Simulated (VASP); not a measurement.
A run of VASP 6.6.1 is set up as follows.

Contents of INCAR:

```
ALGO = Normal ; EDIFF = 1E-7
EDIFFG = -0.01 ; ENCUT = 520
GGA_COMPAT = False ; IBRION = 2
ISIF = 2 ; ISMEAR = 0
LASPH = True ; LCHARG = False
LREAL = False ; LWAVE = False
NELM = 120 ; NELMDL = -8
NELMIN = 4 ; NSW = 60
PREC = Accurate ; SIGMA = 0.01
```

File KPOINTS:

```
k-points
0
Gamma
  1 1 1
```

File POSCAR:

```
N
1.0
   12.0000000000      0.0000000000      0.0000000000
    0.0000000000     12.2000000000      0.0000000000
    0.0000000000      0.0000000000     12.4000000000
N
2
Direct
    0.5000000000      0.5000000000      0.4557258065
    0.5000000000      0.5000000000      0.5442741935
```

Potentials or basis: VASP PAW LDA potentials, release 64 (N).

Run with:

```console
$ cat potpaw_LDA.64/N/POTCAR > POTCAR
$ mpirun -np 1 vasp_gam > vasp.out
```

(1) Predict the energy gained by relaxing.

(2) Predict the gap between the frontier levels.

## Answers

(1) 0.9 meV/atom.

(2) 8.09 eV.

Caveat: the standard files for N, O and F lose accuracy on very short bonds.

The LDA relaxation behind this (2 atoms in its input) took 2.4 min (wall time) on one MPI rank of Intel Xeon 8481C. The host was shared with other jobs, which can slow a run.
